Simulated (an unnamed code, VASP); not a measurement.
Two plane-wave programs on Hf

```
CELL_PARAMETERS angstrom
0.00000 2.22000 2.22000
2.22000 0.00000 2.22000
2.22000 2.22000 0.00000
ATOMIC_POSITIONS crystal
Hf 0.00000 0.00000 0.00000
```

Alike in both runs: task relaxation of cell and atoms; functional HF; k mesh 5 × 5 × 5; occupations fermi-dirac, width 0.05 eV; no spin polarisation.

```csv
,VASP,unnamed code
version,VASP 6.6.1,unnamed code
potentials or method,"VASP PAW PBE potentials, release 64 (Hf_pv)",unnamed-code PAW
plane-wave cutoff (eV),600,420
valence electrons in the cell,10,26
```

The unnamed code gave:

| Item | Value |
| --- | --- |
| gap on the k mesh at the Fermi level, each at its own relaxed structure (eV) | none |
| relaxed volume (Å³/atom) | 25.47 |
| relaxed length of the cell vector where the two differ most in proportion (Å) | 3.302 |

Task: Estimate VASP's values.

Result: gap on the k mesh at the Fermi level, each at its own relaxed structure (eV): none; relaxed volume (Å³/atom): 24.24; relaxed length of the cell vector where the two differ most in proportion (Å): 3.248.

VASP's potentials were made for PBE, not for HF. A gap of «none» marks a metal or a gap that the smearing closes. VASP's potentials hold 10 valence electrons a cell and the unnamed code's 26, so a difference there can come from the potentials and not from the codes.

The k mesh is coarse, so the values compare programs but aren't converged. Spin-orbit coupling is off throughout. Noted on the unnamed code's run: the volume moved by over 15 %; the plane-wave basis is chosen anew once the cell has moved, so the energies of steps on either side of that aren't comparable.

Cost of the runs:

- unnamed code: 40 s of wall time on 1 NVIDIA H100 GPU, with 2 threads of an AMD EPYC 7R13 (Zen 3).

Each run was timed once on a host shared with other jobs, which can slow it. The unnamed code's time covers its whole relaxation, of 7 steps. The unnamed code was a development build.
